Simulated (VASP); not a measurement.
Wanted: the native input for a VASP 6.6.1 run.

```
Task                   : single point
Functional             : LDA
Potentials or basis    : VASP PAW LDA potentials, release 64 (Cr_pv)
Cutoff                 : 500 eV
k mesh                 : 16 × 16 × 16
Occupations            : gaussian, width 0.1 eV
Spin                   : no spin polarisation
Dipole correction      : no
Further INCAR settings : ALGO = Normal; EDIFF = 1e-06; NBANDS = 19
```

The structure of Cr lies in POSCAR:

```
Cr
1.0
    2.7315516052      0.0000000000      0.0000000000
    0.0000000000      2.7315516052      0.0000000000
    0.0000000000      0.0000000000      2.7315516052
Cr
2
Direct
    0.0000000000      0.0000000000      0.0000000000
    0.5000000000      0.5000000000      0.5000000000
```

One way to write it, as run:

INCAR

```
  ALGO = Normal
  EDIFF = 1E-6
  ENCUT = 500
  GGA_COMPAT = False
  ISIF = 2
  ISMEAR = 0
  LASPH = True
  LCHARG = False
  LREAL = False
  LWAVE = False
  NBANDS = 19
  NELM = 120
  PREC = Accurate
  SIGMA = 0.1
```

KPOINTS

```
k-points
0
Gamma
  16 16 16
```

Potentials or basis: VASP PAW LDA potentials, release 64 (Cr_pv).

Launch:

```sh
$ cat potpaw_LDA.64/Cr_pv/POTCAR > POTCAR
$ mpirun -np 1 vasp_std > vasp.out
```

Results of the run:

| Item | Value |
| --- | --- |
| Pressure | 21.2 GPa |
| Band gap on the k mesh | zero (bands 12 and 13 overlap by 1.80 eV) |

Caveat: the cell stands under pressure; the run has no spin polarisation.

Wall time 39 s on 1 thread of Intel Xeon 8481C (shared host), peak memory 0.16 GiB.
